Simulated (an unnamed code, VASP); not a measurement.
**KF in VASP and in the unnamed code**

```
K F
1.0
     0.00000    2.71054    2.91383
     2.56823    0.00000    2.91383
     2.56823    2.71054    0.00000
K F
1 1
Direct
  0.00000 0.00000 0.00000
  0.50000 0.50000 0.50000
```

Change from the starting cell: normal strain along x -0.0525, normal strain along z +0.0750.

Alike in both runs: task single point; functional PBE; k mesh 8 × 8 × 8; occupations gaussian, width 0.05 eV; no spin polarisation.

|  | VASP | unnamed code |
| --- | --- | --- |
| version | VASP 6.6.1 | unnamed code |
| potentials or method | VASP PAW PBE potentials, release 64 (K_sv, F) | scalar-relativistic, plane waves, PAW |
| plane-wave cutoff (eV) | 520 | 520 |
| valence electrons in the cell | 16 | 16 |

The unnamed code gave:

```
gap on the k mesh at the Fermi level (eV)                     : 5.74
least direct gap on the mesh (eV)                             : 5.74
pressure (GPa)                                                : 0.3
traceless stress, the component that is largest in VASP (GPa) : 2.83
```

**Question.** Which values does VASP return?

**Answer.** gap on the k mesh at the Fermi level (eV): 5.72; least direct gap on the mesh (eV): 5.72; pressure (GPa): 0.4; traceless stress, the component that is largest in VASP (GPa): 2.95.

Cost of the runs:

|  | VASP | unnamed code |
| --- | --- | --- |
| wall time | not given | 1.5 s |
| run on | 1 core | 1 thread |
| processor | Intel Xeon 6975P-C (Granite Rapids) | Intel Xeon 6975P-C (Granite Rapids) |
| launch command | `mpirun -np 1 vasp_std > vasp.out` | `dft run input.yaml --threads 1 --pin off --max-ram 2048MiB --backend cpu --events-out ev --progress --plain --runs-dir out` |

Each time is that of a single run on a shared host, so it is rough. A run may also have computed things that aren't shown. The unnamed code was a development build. These times show the scale of the cost.
